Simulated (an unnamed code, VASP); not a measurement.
# One calculation of TeMoS4, two programs

```
Te Mo S
1.0
     4.42697    0.00000    0.00000
    -2.21349    3.83387    0.00000
     0.00000    0.00000    9.55946
Te Mo S
1 1 4
Direct
  0.00000 0.00000 0.50000
  0.00000 0.00000 0.00000
  0.00000 0.00000 0.24230
  0.00000 0.00000 0.75770
  0.33333 0.66667 0.00000
  0.66667 0.33333 0.00000
```

Alike in both runs: task relaxation of cell and atoms; functional PBE; k mesh 12 × 12 × 4; occupations gaussian, width 0.1 eV; no spin polarisation.

```csv
,VASP,unnamed code
version,VASP 6.6.1,unnamed code
potentials or method,"VASP PAW PBE potentials, release 64 (Te, Mo_sv, S)","scalar-relativistic, plane waves, PAW"
plane-wave cutoff (eV),600,420
valence electrons in the cell,44,54
```

```csv
,VASP,unnamed code,unnamed code less VASP
"gap on the k mesh at the Fermi level, each at its own relaxed structure (eV)",none,none,-
relaxed volume (Å³/atom),26.99,27.01,+0.018
relaxed length of the cell vector where the two differ most in proportion (Å),9.543,9.547,+0.0036
```

A gap of «none» marks a metal or a gap that the smearing closes. VASP's potentials hold 44 valence electrons a cell and the unnamed code's 54, so a difference there can come from the potentials and not from the codes.

Spin-orbit coupling is off throughout.

Run times:

|  | VASP | unnamed code |
| --- | --- | --- |
| wall time | not given | 156 s |
| run on | 1 core | 1 thread |
| processor | Intel Xeon 6975P-C (Granite Rapids) | Intel Xeon at 2.5 GHz (Skylake/Cascade Lake) |
| launch command | `mpirun -np 1 vasp_std > vasp.out` | `dft run input.yaml --threads 1 --pin off --max-ram 2560MiB --backend cpu --events-out ev --progress --plain --runs-dir out` |

Each run was timed once on a shared host, so it is rough. The unnamed code's time covers its whole relaxation, of 4 steps. The unnamed code was a development build. These times show the scale of the cost.
